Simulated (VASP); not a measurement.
A run of VASP 6.6.1 is set up as follows.

The input INCAR:

```
SYSTEM = Eu
PREC = Accurate
ENCUT = 520
EDIFF = 1E-7
ISMEAR = -1
SIGMA = 0.05
LREAL = .FALSE.
LASPH = .TRUE.
NELM = 150
ALGO = Normal
ISIF = 2
LWAVE = .FALSE.
LCHARG = .FALSE.
ISPIN = 2
MAGMOM = 7 7
LORBIT = 11
LMAXMIX = 6
GGA = PE
NBANDS = 28
```

File KPOINTS:

```
Automatic mesh
0
G
  10 10 10
  0 0 0
```

The input POSCAR:

```
Eu
1.0
    0.0000000000      4.1468957738      4.1468957738
    4.1468957738      0.0000000000      4.1468957738
    4.1468957738      4.1468957738      0.0000000000
Eu
2
Direct
    0.0000000000      0.0000000000      0.0000000000
    0.2500000000      0.2500000000      0.2500000000
```

Potentials or basis: VASP PAW PBE potentials, release 64 (Eu).

Launch:

```bash
$ cat potpaw_PBE.64/Eu/POTCAR > POTCAR
$ mpirun -np 1 vasp_std > vasp.out
```

Q: Estimate the pressure.

A: -0.1 GPa.

Q: Predict the net moment.

A: 16.07 μB per cell.

 The state reached can hang on the start; a lower one may exist.

Cost: the PBE single point behind this (2 atoms in its input) took 7.8 min of wall time on one MPI rank of Intel Xeon 6975P-C (Granite Rapids). The host was shared, so the time is rough.
